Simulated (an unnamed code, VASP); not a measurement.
## Bi: VASP beside the unnamed code

```
Bi
1.0
    14.00000    0.00000    0.00000
     0.00000   14.40000    0.00000
     0.00000    0.00000   14.80000
Bi
1
Cartesian
  7.0000 7.2000 7.4000
```

Alike in both runs: task single point; functional HSE06; k mesh 1 × 1 × 1; occupations fermi-dirac, width 0.01 eV; collinear spin.

```csv
,VASP,unnamed code
version,VASP 6.6.1,unnamed code
potentials or method,"VASP PAW PBE potentials, release 64 (Bi_d)","plane waves (420 eV) with PAW, scalar-relativistic"
plane-wave cutoff (eV),520,420
valence electrons in the cell,15,15
```

The unnamed code gave:

```
gap on the k mesh at the Fermi level (eV)                     : 3.00
net moment per atom (μB)                                      : 3.00
size of the moment on the site where the two differ most (μB) : 3.00
```

Which values does VASP return?

gap on the k mesh at the Fermi level (eV): 3.00; net moment per atom (μB): 3.00; size of the moment on the site where the two differ most (μB): 1.32.

Site moments also hang on the region over which each program counts them. The unnamed code's warnings: stability check not made.

Neither program's run includes spin-orbit coupling.

Time and hardware:

- unnamed code: 20 s of wall time on 4 threads of an Arm Neoverse V1, started by `dft run input.yaml --threads 4 --pin off --max-ram 10240MiB --backend cpu --events-out ev --progress --plain --runs-dir out`.

Each run was timed once on a shared host, so it is rough. A run may also have computed things that aren't shown. The unnamed code was a development build.
